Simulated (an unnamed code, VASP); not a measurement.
# Two plane-wave programs on HfB

```xyz
54
Lattice="0.0000 6.9300 6.9300 6.9300 0.0000 6.9300 6.9300 6.9300 0.0000" Properties=species:S:1:pos:R:3 pbc="T T T"
B     2.3100    2.3100    2.3100
B     0.0000    0.0000    0.0000
B     4.6200    4.6200    0.0000
B     2.3100    0.0000    2.3100
B     4.6200    2.3100    2.3100
B     6.9300    4.6200    2.3100
B     4.6200    0.0000    4.6200
B     6.9300    2.3100    4.6200
B     9.2400    4.6200    4.6200
B     0.0000    2.3100    2.3100
B     2.3100    4.6200    2.3100
B     4.6200    6.9300    2.3100
B     2.3100    2.3100    4.6200
B     4.6200    4.6200    4.6200
B     6.9300    6.9300    4.6200
B     4.6200    2.3100    6.9300
B     6.9300    4.6200    6.9300
B     9.2400    6.9300    6.9300
B     0.0000    4.6200    4.6200
B     2.3100    6.9300    4.6200
B     4.6200    9.2400    4.6200
B     2.3100    4.6200    6.9300
B     4.6200    6.9300    6.9300
B     6.9300    9.2400    6.9300
B     4.6200    4.6200    9.2400
B     6.9300    6.9300    9.2400
B     9.2400    9.2400    9.2400
Hf    4.6200    4.6200    2.3100
Hf    6.9300    6.9300    2.3100
Hf    4.6200    2.3100    4.6200
Hf    6.9300    4.6200    4.6200
Hf    9.2400    6.9300    4.6200
Hf    6.9300    2.3100    6.9300
Hf    9.2400    4.6200    6.9300
Hf   11.5500    6.9300    6.9300
Hf    2.3100    4.6200    4.6200
Hf    4.6200    6.9300    4.6200
Hf    6.9300    9.2400    4.6200
Hf    4.6200    4.6200    6.9300
Hf    6.9300    6.9300    6.9300
Hf    9.2400    9.2400    6.9300
Hf    6.9300    4.6200    9.2400
Hf    9.2400    6.9300    9.2400
Hf   11.5500    9.2400    9.2400
Hf    2.3100    6.9300    6.9300
Hf    4.6200    9.2400    6.9300
Hf    6.9300   11.5500    6.9300
Hf    4.6200    6.9300    9.2400
Hf    6.9300    9.2400    9.2400
Hf    9.2400   11.5500    9.2400
Hf    6.9300    6.9300   11.5500
Hf    9.2400    9.2400   11.5500
Hf   11.5500   11.5500   11.5500
Hf    2.3100    2.3100    0.0000
```

Alike in both runs: task single point; functional PBE; k mesh 3 × 3 × 3; occupations fermi-dirac, width 0.02 eV; no spin polarisation.

```csv
,VASP,unnamed code
version,VASP 6.6.1,unnamed code
potentials or method,"VASP PAW PBE potentials, release 64 (B, Hf_pv), cutoff 420 eV","scalar-relativistic, plane waves, PAW"
valence electrons in the cell,351,783
```

The unnamed code gave:

- rms of the force components (eV/Å): 1.185

Q: Estimate VASP's values.

A: rms of the force components (eV/Å): 1.164.

The functional is the same, so the differences come from potentials, cutoffs and numerics. VASP's potentials hold 351 valence electrons a cell and the unnamed code's 783, so a difference there can come from the potentials and not from the codes. The unnamed code's warnings: stress scf threshold loose.

Neither program's run includes spin-orbit coupling.

Run times:

|  | VASP | unnamed code |
| --- | --- | --- |
| wall time | not given | 52 s |
| run on | 1 core | 8 threads |
| processor | Intel Xeon 8259CL | Intel Xeon 6975P-C (Granite Rapids) |
| launch command | `mpirun -np 1 vasp_std > vasp.out` | `dft run input.yaml --threads 8 --pin off --max-ram 26624MiB --backend cpu --events-out ev --progress --plain --runs-dir out` |

Each run was timed once on a shared host, so it is rough. A run may also have computed things that aren't shown. The unnamed code was a development build. These times show the scale of the cost.
